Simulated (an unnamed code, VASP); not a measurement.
## Ag: VASP beside the unnamed code

Contents of INCAR:

```
ALGO     = Normal         # electronic algorithm
EDIFF    = 1E-7           # SCF threshold, eV
ENCUT    = 520            # plane-wave cutoff, eV
ISIF     = 2              # what is computed and relaxed
ISMEAR   = -1             # smearing method
LASPH    = True           # aspherical terms in the spheres
LCHARG   = False          # write CHGCAR
LREAL    = False          # projectors in reciprocal space
LWAVE    = False          # write WAVECAR
NBANDS   = 18             # bands
NELM     = 60             # most SCF steps
PREC     = Accurate       # precision mode
SIGMA    = 0.1            # smearing width, eV
```

File KPOINTS:

```
k-points
0
Gamma
  10 10 10
```

The input POSCAR:

```
Ag
1.0
    0.0000000000      2.9249412899      2.9249412899
    2.9249412899      0.0000000000      2.9249412899
    2.9249412899      2.9249412899      0.0000000000
Ag
2
Direct
    0.1250000000      0.1250000000      0.1250000000
    0.8750000000      0.8750000000      0.8750000000
```

Input for the unnamed code:

```yaml
crystal:
  lattice:
    - [0.0, 2.9249412899, 2.9249412899]
    - [2.9249412899, 0.0, 2.9249412899]
    - [2.9249412899, 2.9249412899, 0.0]
  atoms:
    - { symbol: Ag, position: [0.125, 0.125, 0.125] }
    - { symbol: Ag, position: [0.875, 0.875, 0.875] }
hamiltonian:
  xc: lda
  pseudopotentials:
    kind: paw
    paw:
      Ag: "pseudopotentials/Ag.paw"
basis:
  ecutwfc: 420
  fft_grid_basis: typed
kpoints:
  mp_grid: { grid: [10, 10, 10], shift: [0, 0, 0] }
magnetization:
  spin_polarized: false
scf:
  occupations: { method: fermi_dirac, width: 0.1 }
  lower_state_search: "off"
output:
  stress: true
  write_density: true
  write_potential: true
  elf: true
  volumetric_format: npy
```

Alike in both runs: task single point; functional LDA; k mesh 10 × 10 × 10; occupations fermi-dirac, width 0.1 eV; no spin polarisation.

```csv
,VASP,unnamed code
version,VASP 6.6.1,unnamed code
potentials or method,"VASP PAW LDA potentials, release 64 (Ag), cutoff 520 eV","plane waves (420 eV) with PAW, scalar-relativistic"
valence electrons in the cell,22,38
```

```csv
,VASP,unnamed code,unnamed code less VASP
pressure (GPa),2.4,2.4,-0.01
```

LDA's correlation is that of Perdew and Zunger in VASP and of Perdew and Wang (1992) in the unnamed code. VASP's potentials hold 22 valence electrons a cell and the unnamed code's 38, so a difference there can come from the potentials and not from the codes.
